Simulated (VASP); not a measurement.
# Ta2H (P6/mmm) in VASP: notebook, part 2 of 2

VASP 6.6.1. The steps go on from the part before.

**3. Single point, PBE**

This run uses another cell than the first one, of 15.36 Å³/atom.

The input, INCAR:

```
SYSTEM = Ta2H
ALGO = Normal
EDIFF = 1E-6
ENCUT = 500
GGA = PE
GGA_COMPAT = .FALSE.
ISIF = 2
ISMEAR = 0
LASPH = .TRUE.
LCHARG = .FALSE.
LREAL = .FALSE.
LWAVE = .FALSE.
NBANDS = 18
NELM = 120
PREC = Accurate
SIGMA = 0.1
```

The input, KPOINTS:

```
k-points
0
G
  18 18 8
  0 0 0
```

The input, POSCAR:

```
Ta2H
1.0
    2.8868140139      0.0000000000      0.0000000000
   -1.4434070069      2.5000542720      0.0000000000
    0.0000000000      0.0000000000      6.3865604313
Ta H
2 1
Direct
    0.0000000000      0.0000000000      0.2226924095
    0.0000000000      0.0000000000      0.7773075905
    0.0000000000      0.0000000000      0.5000000000
```

Potentials or basis: VASP PAW PBE potentials, release 64 (Ta_pv, H).

Started as:

```
$ cat potpaw_PBE.64/Ta_pv/POTCAR potpaw_PBE.64/H/POTCAR > POTCAR
$ mpirun -np 1 vasp_std > vasp.out
```

OUTCAR:

```text
SYSTEM = Ta2H
   EDIFF = 1E-6
   ENCUT = 500
   GGA = PE
   ISIF = 2
   ISMEAR = 0
   LASPH = .TRUE.
   LREAL = .FALSE.
   NELM = 120
   PREC = Accurate

 ion  position               nearest neighbor table
   1  0.000  0.000  0.223-   3 1.77   2 2.84   2 3.54
   2  0.000  0.000  0.777-   3 1.77   1 2.84   1 3.54
   3  0.000  0.000  0.500-   1 1.77   2 1.77

  LATTYP: Found a hexagonal cell.
 ALAT       =     2.8868140139
 C/A-ratio  =     2.2123214036
[... 698 lines left out ...]

  FORCE on cell =-STRESS in cart. coord.  units (eV):
  Direction    XX          YY          ZZ          XY          YZ          ZX
  --------------------------------------------------------------------------------------
  -------------------------------------------------------------------------------------
  Total       -0.0292249     -0.0292249      0.0175518     -0.0000000     -0.0000000     -0.0000000
  in kB       -1.0158467     -1.0158467      0.6100955     -0.0000000     -0.0000000     -0.0000000
  external PRESSURE =      -0.4738660 kB  Pullay stress =       0.0000000 kB

 VOLUME and BASIS-vectors are now :
 -----------------------------------------------------------------------------
  energy-cutoff  :      500.00
  volume of cell :       46.09
      direct lattice vectors                 reciprocal lattice vectors
     2.886814014  0.000000000  0.000000000     0.346402642  0.199995658  0.000000000
    -1.443407007  2.500054272  0.000000000     0.000000000  0.399991317  0.000000000
     0.000000000  0.000000000  6.386560431     0.000000000  0.000000000  0.156578805

 POSITION                                       TOTAL-FORCE (eV/Angst)
 -----------------------------------------------------------------------------------
      0.00000      0.00000      1.42224        -0.000000      0.000000     -0.017460
      0.00000      0.00000      4.96432         0.000000     -0.000000      0.017460
      0.00000      0.00000      3.19328         0.000000      0.000000      0.000000
 -----------------------------------------------------------------------------------
    total drift:                                0.000000      0.000000      0.000000

  FREE ENERGIE OF THE ION-ELECTRON SYSTEM (eV)
  ---------------------------------------------------
  free  energy   TOTEN  =       -24.6412859698 eV

  energy  without entropy=      -24.6290866805  energy(sigma->0) =      -24.63518633
```

OSZICAR:

```text
N       E                     dE             d eps       ncg     rms          rms(c)
DAV:   1     0.167756013182E+03    0.16776E+03   -0.12669E+04  6660   0.121E+03
DAV:   2    -0.216448848267E+02   -0.18940E+03   -0.18662E+03  8486   0.346E+02
DAV:   3    -0.259047192541E+02   -0.42598E+01   -0.41991E+01  7918   0.497E+01
DAV:   4    -0.259472761569E+02   -0.42557E-01   -0.42397E-01  8178   0.496E+00
DAV:   5    -0.259476434408E+02   -0.36728E-03   -0.36717E-03  7680   0.435E-01    0.174E+01
DAV:   6    -0.248583788410E+02    0.10893E+01   -0.19676E+00  7358   0.963E+00    0.817E+00
DAV:   7    -0.246455014847E+02    0.21288E+00   -0.86785E-01  7880   0.651E+00    0.114E+00
DAV:   8    -0.246419769040E+02    0.35246E-02   -0.18891E-02  7308   0.920E-01    0.476E-01
DAV:   9    -0.246412617963E+02    0.71511E-03   -0.33927E-03  7526   0.413E-01    0.109E-01
DAV:  10    -0.246412850257E+02   -0.23229E-04   -0.27322E-04  7682   0.109E-01    0.316E-02
DAV:  11    -0.246412859698E+02   -0.94415E-06   -0.78711E-06  7678   0.225E-02
   1 F= -.24641286E+02 E0= -.24635186E+02  d E =-.121993E-01
```

stdout:

```text
POSCAR found type information on POSCAR TaH
 POSCAR found :  2 types and       3 ions
 scaLAPACK will be used
 LDA part: xc-table for (Slater+PW92), standard interpolation
 POSCAR, INCAR and KPOINTS ok, starting setup
 FFT: planning ... GRIDC
 FFT: planning ... GRID_SOFT
 FFT: planning ... GRID
 WAVECAR not read
 entering main loop
```

Wall time 67 s (1 thread of Intel Xeon 8481C, shared host); peak memory 0.27 GiB.

What came out:

```yaml
Free_energy: -24.6413 eV
Pressure: 0.0 GPa
Largest_force: 0.017 eV/Å
Band_gap_on_the_k_mesh: zero (an odd number of electrons rules out a gap without spin polarisation)
```

Forces in eV/Å, atoms in the order of the input:
```
Ta   0.000  0.000 -0.017
Ta   0.000  0.000  0.017
H    0.000  0.000  0.000
```

Caveat: spin-orbit coupling is left out, which moves the levels of the heavy elements.
